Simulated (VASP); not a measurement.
Input of a VASP 6.6.1 run:

Contents of INCAR:

```
SYSTEM = SnTeS
PREC     = Accurate       ! precision mode
ENCUT    = 520            ! plane-wave cutoff, eV
EDIFF    = 1E-6           ! SCF threshold, eV
ISMEAR   = -1             ! smearing method
SIGMA    = 0.02           ! smearing width, eV
LREAL    = .FALSE.        ! projectors in reciprocal space
LASPH    = .TRUE.         ! aspherical terms in the spheres
NELM     = 100            ! most SCF steps
ALGO     = Normal         ! electronic algorithm
ISIF     = 2              ! what is computed and relaxed
LWAVE    = .FALSE.        ! write WAVECAR
LCHARG   = .TRUE.         ! write CHGCAR
LDIPOL   = .TRUE.       
IDIPOL   = 3            
DIPOL    = 0.5 0.5 0.294
GGA      = PE             ! functional
LELF     = .TRUE.         ! ELF
LVHAR    = .TRUE.       
LVACPOTAV= .TRUE.       
NBANDS   = 20             ! bands
```

The input KPOINTS:

```
regular mesh
0
G
  12 12 1
  0 0 0
```

File POSCAR:

```
SnTeS
1.0
    3.6448266820      0.0000000000      0.0000000000
   -1.8224133410      3.1565124990      0.0000000000
    0.0000000000      0.0000000000     30.6218748784
Sn S Te
1 1 1
Direct
    0.3333333333      0.6666666667      0.3046131194
    0.6666666667      0.3333333333      0.3547783345
    0.6666666667      0.3333333333      0.2223311744
```

Potentials or basis: VASP PAW PBE potentials, release 64 (Sn_d, S, Te).

Launch:

```sh
$ cat potpaw_PBE.64/Sn_d/POTCAR potpaw_PBE.64/S/POTCAR potpaw_PBE.64/Te/POTCAR > POTCAR
$ mpirun -np 1 vasp_std > vasp.out
```

Q: What does it give for the band gap on the k mesh?

A: Zero (bands 13 and 14 overlap by 2.22 eV).

Caveat: spin-orbit coupling is left out, which moves the levels of the heavy elements.

Timing: the PBE single point behind this (3 atoms in its input) took 3.6 min of wall time on one MPI rank of Intel Xeon Platinum 8488C (Sapphire Rapids). The host was shared with other jobs.
